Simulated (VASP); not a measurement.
NbTe3Os2, 6 atoms in the cell. It takes space group P-3m1 (No. 164, trigonal). The conventional cell has a = 4.646 Å, b = 4.646 Å, c = 6.471 Å, α = 90.00°, β = 90.00°, γ = 120.00°. Nb (site symmetry -3m) has 8 Te at 2.92 to 3.24 Å and 6 Os at 3.09 Å within 3.8 Å. Within 3.6 Å of Te (site symmetry 3m) lie 4 Os at 2.68 to 2.71 Å and 3 Nb at 2.92 Å and 6 Te at 3.40 to 3.53 Å. Te (site symmetry -3m) has 6 Os at 3.18 Å and 2 Nb at 3.24 Å and 6 Te at 3.40 Å within 4.2 Å. Os (site symmetry 3m) has 7 Te at 2.68 to 3.18 Å and 3 Nb at 3.09 Å within 3.5 Å. 

```yaml
Program: VASP 6.6.1
Task: single point
Functional: PBE
Potentials_or_basis: VASP PAW PBE potentials, release 64 (Nb_sv, Te, Os)
Cutoff: 520 eV
k_mesh: 12 × 12 × 6
Occupations: gaussian, width 0.1 eV
Spin: no spin polarisation
Dipole_correction: no
Further_INCAR_settings: ALGO = Normal; EDIFF = 1e-07; NBANDS = 32
```

Potentials or basis: VASP PAW PBE potentials, release 64 (Nb_sv, Te, Os).

Command:

```sh
$ cat potpaw_PBE.64/Nb_sv/POTCAR potpaw_PBE.64/Te/POTCAR potpaw_PBE.64/Os/POTCAR > POTCAR
$ mpirun -np 1 vasp_std > vasp.out
```

Hardware: 1 thread of AMD EPYC 7R43 64-Core Processor (Zen 3) (shared host).

Problem. Estimate the wall time of this run.

Solution. Wall time 11 min on 1 thread of AMD EPYC 7R43 64-Core Processor (Zen 3) (shared host), peak memory 0.48 GiB. Counts: scf iterations 17, k points 100.
